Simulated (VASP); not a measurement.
Here is a VASP 6.6.1 calculation.

INCAR

```
SYSTEM = SnO
PREC = Accurate
ENCUT = 600
EDIFF = 1E-7
ISMEAR = 0
SIGMA = 0.02
LREAL = .FALSE.
LASPH = .TRUE.
NELM = 80
ALGO = Normal
ISIF = 3
LWAVE = .FALSE.
LCHARG = .FALSE.
GGA = PE
IBRION = 2
NSW = 100
EDIFFG = -0.01
```

The input KPOINTS:

```
regular mesh
0
G
  10 10 8
  0 0 0
```

File POSCAR:

```
SnO
1.0
    3.8661367201      0.0000000000      0.0000000000
    0.0000000000      3.8661367201      0.0000000000
    0.0000000000      0.0000000000      5.1402073780
Sn O
2 2
Direct
    0.5000000000      0.0000000000      0.7258536862
    0.0000000000      0.5000000000      0.2741463138
    0.5000000000      0.5000000000      0.5000000000
    0.0000000000      0.0000000000      0.5000000000
```

Potentials or basis: VASP PAW PBE potentials, release 64 (Sn_d, O).

Run with:

```bash
$ cat potpaw_PBE.64/Sn_d/POTCAR potpaw_PBE.64/O/POTCAR > POTCAR
$ mpirun -np 1 vasp_std > vasp.out
```

(1) What does it give for the band gap on the k mesh?

(2) Estimate the space group after relaxing (to 0.1 Å).

(3) Predict the relaxed volume.

(4) Predict the relaxed cell.

Answers

(1) 0.43 eV (least direct gap 1.94 eV).

(2) P4/nmm (No. 129).

(3) 18.79 Å³/atom.

(4) a = 3.866 Å, b = 3.866 Å, c = 5.029 Å, α = 90.00°, β = 90.00°, γ = 90.00°.

Caveat: semilocal functionals underestimate gaps, and a narrow one can read as zero; spin-orbit coupling is left out, which moves the levels of the heavy elements.

The PBE cell relaxation behind this (4 atoms in its input) needed 8.3 min of wall time on one MPI rank of Intel Xeon 6975P-C (Granite Rapids). The host was shared with other jobs.
